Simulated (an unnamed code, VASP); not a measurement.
# One calculation of GaN, two programs

```xyz
2
Lattice="3.2005 0.0000 0.0000 -1.6002 2.7717 0.0000 0.0000 0.0000 21.3600" Properties=species:S:1:pos:R:3 pbc="T T T"
Ga    0.0000    1.8478   13.9430
N     0.0000    0.0000   13.9569
```

Alike in both runs: task single point; functional LDA; k mesh 12 × 12 × 1; occupations gaussian, width 0.04 eV; no spin polarisation.

|  | VASP | unnamed code |
| --- | --- | --- |
| version | VASP 6.6.1 | unnamed code |
| potentials or method | VASP PAW LDA potentials, release 64 (Ga_d, N), cutoff 520 eV | scalar-relativistic, plane waves, PAW |
| valence electrons in the cell | 18 | 18 |

The unnamed code gave:

```
gap on the k mesh at the Fermi level (eV) : 2.20
least direct gap on the mesh (eV)         : 2.53
rms of the force components (eV/Å)        : 0.035
```

Which values does VASP return?

gap on the k mesh at the Fermi level (eV): 2.21; least direct gap on the mesh (eV): 2.54; rms of the force components (eV/Å): 0.035.

LDA's correlation is that of Perdew and Zunger in VASP and of Perdew and Wang (1992) in the unnamed code. Atom by atom the forces differ by 0.000 eV/Å (rms over components). The unnamed code's warnings: xc potential rough in thin density.

Time and hardware:

|  | VASP | unnamed code |
| --- | --- | --- |
| wall time | not given | 2.5 s |
| run on | 1 core | 2 threads |
| processor | AMD EPYC 7R13 | Intel Xeon Platinum 8488C (Sapphire Rapids) |
| launch command | `mpirun -np 1 vasp_std > vasp.out` | `dft run input.yaml --threads 2 --pin off --max-ram 5120MiB --backend cpu --events-out ev --progress --plain --runs-dir out` |

Each time is that of a single run on a host shared with other jobs, which can slow it. A time includes anything else that the run computed. The unnamed code was a development build.
